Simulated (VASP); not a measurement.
# Cd in VASP: notebook

Runs on Cd. Level: r2SCAN. Tasks: single point.

Program: VASP 6.6.1. These are calculated values, not measurements. Logs are shortened: lines on timing, memory, paths and dates and some standing lists are left out, and cuts for length are marked.

### Step 1. The cell of the first run

The cell holds a slab with vacuum, 5 atoms: a = 2.979 Å, b = 2.979 Å, c = 27.387 Å, α = 90.00°, β = 90.00°, γ = 120.00°.

### Step 2. Single point, r2SCAN

POSCAR reads:

```
Cd
1.0
    2.9790740465      0.0000000000      0.0000000000
   -1.4895370232      2.5799538040      0.0000000000
    0.0000000000      0.0000000000     27.3874000000
Cd
5
Direct
    0.0000000000      0.0000000000      0.2989574741
    0.3333333333      0.6666666667      0.4006004524
    0.0000000000      0.0000000000      0.4999997351
    0.3333333333      0.6666666667      0.5993996487
    0.0000000000      0.0000000000      0.7010426895
```

INCAR.step1 reads:

```
PREC = Accurate ; ENCUT = 520
ISMEAR = -1 ; SIGMA = 0.1
LREAL = F ; LASPH = T
NELM = 100 ; LDIPOL = T
IDIPOL = 3 ; DIPOL = 0.5 0.5 0.500
NBANDS = 38 ; GGA = PE
ALGO = Normal ; EDIFF = 1E-4
LWAVE = T ; LCHARG = F
```

INCAR.step2 reads:

```
PREC = Accurate ; ENCUT = 520
EDIFF = 1E-7 ; ISMEAR = -1
SIGMA = 0.1 ; LREAL = F
LASPH = T ; NELM = 100
ALGO = Normal ; ISIF = 2
LWAVE = F ; LCHARG = F
LDIPOL = T ; IDIPOL = 3
DIPOL = 0.5 0.5 0.500 ; METAGGA = R2SCAN
LMIXTAU = T ; NBANDS = 38
ISTART = 1
```

KPOINTS reads:

```
Automatic mesh
0
Gamma
  16 16 1
```

Potentials or basis: VASP PAW PBE potentials, release 64 (Cd).

On the command line:

```sh
cat potpaw_PBE.64/Cd/POTCAR > POTCAR
cp INCAR.step1 INCAR
mpirun -np 1 vasp_std > vasp.out
cp INCAR.step2 INCAR
mpirun -np 1 vasp_std > vasp.out
```

OUTCAR:

```text
PREC = Accurate
   ENCUT = 520
   EDIFF = 1E-7
   ISMEAR = -1
   LREAL = F
   LASPH = T
   NELM = 100
   ISIF = 2
   METAGGA = R2SCAN
   ISTART = 1

 ion  position               nearest neighbor table
   1  0.000  0.000  0.299-   2 3.27   2 3.27   2 3.27
   2  0.333  0.667  0.401-   3 3.22   3 3.22   3 3.22   1 3.27   1 3.27   1 3.27
   3  0.000  0.000  0.500-   2 3.22   2 3.22   2 3.22   4 3.22   4 3.22   4 3.22
   4  0.333  0.667  0.599-   3 3.22   3 3.22   3 3.22   5 3.27   5 3.27   5 3.27
   5  0.000  0.000  0.701-   4 3.27   4 3.27   4 3.27

  LATTYP: Found a hexagonal cell.
 ALAT       =     2.9790740465
 C/A-ratio  =     9.1932592384

  Lattice vectors:

 A1 = (   2.9790740465,   0.0000000000,   0.0000000000)
 A2 = (  -1.4895370232,   2.5799538040,   0.0000000000)
 A3 = (   0.0000000000,   0.0000000000,  27.3874000000)

Analysis of symmetry for initial positions (statically):
=====================================================================
 Subroutine PRICEL returns:
 Original cell was already a primitive cell.

 Routine SETGRP: Setting up the symmetry group for a
 hexagonal supercell.

 Subroutine GETGRP returns: Found 12 space group operations
 (whereof 12 operations were pure point group operations)
 out of a pool of 24 trial point group operations.

The static configuration has the point symmetry D_3h.

Analysis of symmetry for dynamics (positions and initial velocities):
=====================================================================
 Subroutine PRICEL returns:
 Original cell was already a primitive cell.

 Routine SETGRP: Setting up the symmetry group for a
 hexagonal supercell.

 Subroutine GETGRP returns: Found 12 space group operations
 (whereof 12 operations were pure point group operations)
 out of a pool of 24 trial point group operations.

The dynamic configuration has the point symmetry D_3h.

 Subroutine INISYM returns: Found 12 space group operations
 (whereof 12 operations are pure point group operations),
 and found     1 'primitive' translations

----------------------------------------------------------------------------------------

                                     Primitive cell

  volume of cell :     210.4961

  direct lattice vectors                    reciprocal lattice vectors
     2.979074047  0.000000000  0.000000000     0.335674772  0.193801920  0.000000000
    -1.489537023  2.579953804  0.000000000     0.000000000  0.387603839  0.000000000
     0.000000000  0.000000000 27.387400000     0.000000000  0.000000000  0.036513141

  length of vectors
     2.979074047  2.979074046 27.387400000     0.387603839  0.387603839  0.036513141

  position of ions in fractional coordinates (direct lattice)
     0.000000000  0.000000000  0.298957474
     0.333333333  0.666666667  0.400600452
     0.000000000  0.000000000  0.499999735
     0.333333333  0.666666667  0.599399649
     0.000000000  0.000000000  0.701042689

  ion indices of the primitive-cell ions
   primitive index   ion index
                 1           1
                 2           2
                 3           3
                 4           4
                 5           5

----------------------------------------------------------------------------------------

 KPOINTS: Automatic mesh

Automatic generation of k-mesh.
 Grid dimensions read from file:
 generate k-points for:   16   16    1

 Generating k-lattice:

  Cartesian coordinates                     Fractional coordinates (reciprocal lattice)
     0.020979673  0.012112620  0.000000000     0.062500000 -0.000000000  0.000000000
     0.000000000  0.024225240  0.000000000     0.000000000  0.062500000  0.000000000
     0.000000000  0.000000000  0.036513141     0.000000000  0.000000000  1.000000000

  Length of vectors
     0.024225240  0.024225240  0.036513141

  Shift w.r.t. Gamma in fractional coordinates (k-lattice)
     0.000000000  0.000000000  0.000000000

 Subroutine IBZKPT returns following result:
 ===========================================

 Found     30 irreducible k-points:

 Following reciprocal coordinates:
            Coordinates               Weight
  0.000000  0.000000  0.000000      1.000000
  0.062500  0.000000  0.000000      6.000000
  0.125000  0.000000  0.000000      6.000000
  0.187500 -0.000000  0.000000      6.000000
  0.250000  0.000000  0.000000      6.000000
  0.312500  0.000000  0.000000      6.000000
[... 16 lines left out ...]
  0.187500  0.187500  0.000000      6.000000
  0.250000  0.187500  0.000000     12.000000
 [... further k-points ...]
   k-points           NKPTS =     30   k-points in BZ     NKDIM =     30   number of bands    NBANDS=     38
   number of dos      NEDOS =    301   number of ions     NIONS =      5
   total plane-waves  NPLWV = 120960
   dimension x,y,z NGX =    24 NGY =   24 NGZ =  210
   dimension x,y,z NGXF=    48 NGYF=   48 NGZF=  420
   ions per type =               5
   NGX,Y,Z   is equivalent  to a cutoff of  13.39, 13.39, 12.75 a.u.
   NGXF,Y,Z  is equivalent  to a cutoff of  26.79, 26.79, 25.49 a.u.
 SYSTEM =  unknown system
   PREC   = accura    normal or accurate (medium, high low for compatibility)
   ISTART =      1    job   : 0-new  1-cont  2-samecut
   ICHARG =      0    charge: 1-file 2-atom 10-const
   ISPIN  =      1    spin polarized calculation?
   LNONCOLLINEAR =      F non collinear calculations
   LSORBIT =      F    spin-orbit coupling
   LASPH  =      T    aspherical Exc in radial PAW
   ENCUT  =  520.0 eV  38.22 Ry    6.18 a.u.   5.54  5.54 50.92*2*pi/ulx,y,z
   NELM   =    100;   NELMIN=  2; NELMDL=  0     # of ELM steps
   EDIFF  = 0.1E-06   stopping-criterion for ELM
   LREAL  =      F    real-space projection
   EDIFFG = 0.1E-05   stopping-criterion for IOM
   NSW    =      0    number of steps for IOM
   IBRION =     -1    ionic relax: 0-MD 1-quasi-New 2-CG
   NFREE  =      0    steps in history (QN), initial steepest desc. (CG)
   ISIF   =      2    stress and relaxation
   ISYM   =      2    0-nonsym 1-usesym 2-fastsym
   POTIM  = 0.5000    time-step for ionic-motion
   TEBEG  =    0.0;   TEEND  =   0.0 temperature during run
   PSTRESS=    0.0 pullay stress
   NELECT =      60.0000    total number of electrons
   NUPDOWN=      -1.0000    fix difference up-down
   EMIN   =  10.00;   EMAX   =-10.00  energy-range for DOS
   EFERMI =   0.00;   METHOD = LEGACY
   ISMEAR =    -1;   SIGMA  =   0.10  broadening in eV -4-tet -1-fermi 0-gaus
   EFERMI_NEDOS =   21; number of points for ismear=-14 and -15
   IALGO  =     38    algorithm
   IMIX   =      4    mixing-type and parameters
     AMIX     =   0.40;   BMIX     =  1.00
     AMIX_MAG =   1.60;   BMIX_MAG =  1.00
  volume/ion in A,a.u.               =      42.10       284.10
  Fermi-wavevector in a.u.,A,eV,Ry     =   1.077401  2.035992 15.793536  1.160792
  Thomas-Fermi vector in A             =   2.213311
   LORBIT       =      0    0 simple, 1 ext, 2 COOP (PROOUT), +10 PAW based schemes
   METAGGA = R2SCAN    functional components
   LHFCALC =     F    Hartree Fock is set to
   AEXX    =    0.0000 exact exchange contribution
   IVDW    =     0    specifies the selected vdW correction
   LEPSILON=     F    determine dielectric tensor
   LRPA    =     F    only Hartree local field effects (RPA)
 non-spin polarized calculation
  energy-cutoff  :      520.00
  volume of cell :      210.50
 maximum number of plane-waves:      5777
 NGX is ok and might be reduce to    24

 number of electron      59.9999988 magnetization

 dipolmoment           0.000000      0.000000      0.000000 electrons x Angstroem

 Free energy of the ion-electron system (eV)
  ---------------------------------------------------
  ext. energy  EPLUGINS =         0.00000000
  ---------------------------------------------------
  free energy    TOTEN  =      -100.23916648 eV

  energy without entropy =     -100.20444879  energy(sigma->0) =     -100.22180764

 E-fermi :  -0.2852     XC(G=0):  -6.4969

 val. band max:       -0.3584533077   @ k =   0.3750   0.2500   0.0000
 cond. band min:      -0.2677647145   @ k =   0.0000   0.0000   0.0000
 fundamental gap:      0.0906885932
 Fermi energy:        -0.2851699973

 k-point     1 :       0.0000    0.0000    0.0000
  band No.  band energies     occupation
      1     -10.7648      2.00000
      2     -10.6362      2.00000
      3     -10.5417      2.00000
      4     -10.4358      2.00000
      5     -10.4195      2.00000
      6     -10.1168      2.00000
[... 30 lines left out ...]
     37       5.7197      0.00000
     38       5.8707      0.00000

 k-point     2 :       0.0625    0.0000    0.0000
  band No.  band energies     occupation
      1     -10.7228      2.00000
      2     -10.5935      2.00000
      3     -10.4991      2.00000
      4     -10.3933      2.00000
      5     -10.3788      2.00000
      6     -10.1328      2.00000
[... 30 lines left out ...]
     37       5.8138      0.00000
     38       5.9614      0.00000

 k-point     3 :       0.1250    0.0000    0.0000
  band No.  band energies     occupation
      1     -10.6219      2.00000
      2     -10.4933      2.00000
      3     -10.4045      2.00000
      4     -10.2971      2.00000
      5     -10.2935      2.00000
      6     -10.1690      2.00000
[... 30 lines left out ...]
     37       6.0929      0.00000
     38       6.2324      0.00000

 k-point     4 :       0.1875   -0.0000    0.0000
  band No.  band energies     occupation
      1     -10.5621      2.00000
      2     -10.4391      2.00000
      3     -10.3528      2.00000
      4     -10.2402      2.00000
      5     -10.2351      2.00000
      6     -10.2144      2.00000
[... 30 lines left out ...]
     37       6.5456      0.00000
     38       6.6778      0.00000
[... 703 lines left out ...]
      4     -10.5595      2.00000
      5     -10.4388      2.00000
      6     -10.4166      2.00000
[... 30 lines left out ...]
     37       5.7413      0.00000
     38       5.7680      0.00000

 k-point    23 :       0.1875    0.1875    0.0000
  band No.  band energies     occupation
      1     -10.4154      2.00000
      2     -10.3741      2.00000
      3     -10.3714      2.00000
      4     -10.2463      2.00000
      5     -10.2342      2.00000
      6     -10.1737      2.00000
[... 30 lines left out ...]
     37       5.8140      0.00000
     38       6.1506      0.00000

 k-point    24 :       0.2500    0.1875    0.0000
  band No.  band energies     occupation
      1     -10.4693      2.00000
      2     -10.4292      2.00000
      3     -10.3836      2.00000
      4     -10.3078      2.00000
      5     -10.2575      2.00000
      6     -10.2333      2.00000
[... 30 lines left out ...]
     37       5.0766      0.00000
     38       5.3836      0.00000

 [... further k-points ...]

------------------------ aborting loop because EDIFF is reached ----------------------------------------

 vacuum level on the upper side and lower side of the slab       (xc-potential included)         0.023         0.024

  FORCE on cell =-STRESS in cart. coord.  units (eV):
  Direction    XX          YY          ZZ          XY          YZ          ZX
  --------------------------------------------------------------------------------------
  -------------------------------------------------------------------------------------
  Total        0.2570223      0.2570223      0.1889693      0.0000000      0.0000000      0.0000000
  in kB        1.9563082      1.9563082      1.4383277      0.0000000      0.0000000      0.0000000
  external PRESSURE =       1.7836480 kB  Pullay stress =       0.0000000 kB

 VOLUME and BASIS-vectors are now :
 -----------------------------------------------------------------------------
  energy-cutoff  :      520.00
  volume of cell :      210.50
      direct lattice vectors                 reciprocal lattice vectors
     2.979074047  0.000000000  0.000000000     0.335674772  0.193801920  0.000000000
    -1.489537023  2.579953804  0.000000000     0.000000000  0.387603839  0.000000000
     0.000000000  0.000000000 27.387400000     0.000000000  0.000000000  0.036513141

 POSITION                                       TOTAL-FORCE (eV/Angst)
 -----------------------------------------------------------------------------------
      0.00000      0.00000      8.18767        -0.000000      0.000000     -0.014881
     -0.00000      1.71997     10.97140         0.000000      0.000000     -0.002916
      0.00000      0.00000     13.69369        -0.000000      0.000000     -0.000000
     -0.00000      1.71997     16.41600         0.000000      0.000000      0.002916
      0.00000      0.00000     19.19974         0.000000      0.000000      0.014881
 -----------------------------------------------------------------------------------
    total drift:                                0.000001     -0.000000      0.000042

  FREE ENERGIE OF THE ION-ELECTRON SYSTEM (eV)
  ---------------------------------------------------
  free  energy   TOTEN  =      -100.2391664817 eV

  energy  without entropy=     -100.2044487944  energy(sigma->0) =     -100.22180764

 vacuum level on the upper side and lower side of the slab         3.482         3.482
```

Run time: 17 min. Hardware: 1 thread of Intel Xeon Platinum 8259CL at 2.50GHz (Skylake/Cascade Lake), shared host; peak memory 0.48 GiB.

Results:

| Property | Result |
| --- | --- |
| Free energy | -100.2392 eV |
| Largest force | 0.015 eV/Å |
| Band gap on the k mesh | zero (bands 30 and 31 overlap by 3.34 eV) |

Forces in eV/Å, atoms in the order of the input:
```
Cd   0.000  0.000 -0.015
Cd   0.000  0.000 -0.003
Cd   0.000  0.000  0.000
Cd   0.000  0.000  0.003
Cd   0.000  0.000  0.015
```

Levels at points of the mesh, in eV from the Fermi level:
| k point | band 27 | band 28 | band 29 | band 30 | band 31 | band 32 | band 33 | band 34 |
| --- | --- | --- | --- | --- | --- | --- | --- | --- |
| (0.00, 0.00, 0.00) | -8.50 | -7.47 | -6.10 | -4.26 | -2.36 | 0.02 | 2.15 | 3.48 |
| (0.50, 0.00, 0.00) | -2.01 | -1.99 | -1.49 | -1.38 | 0.27 | 0.70 | 0.96 | 1.69 |

Caveat: the PAW data sets were made with another functional, which shifts forces and pressure a little.

(Part 1 of 2 ends here.)

The gap in the log of VASP goes by the Fermi energy; the results here count the filled bands.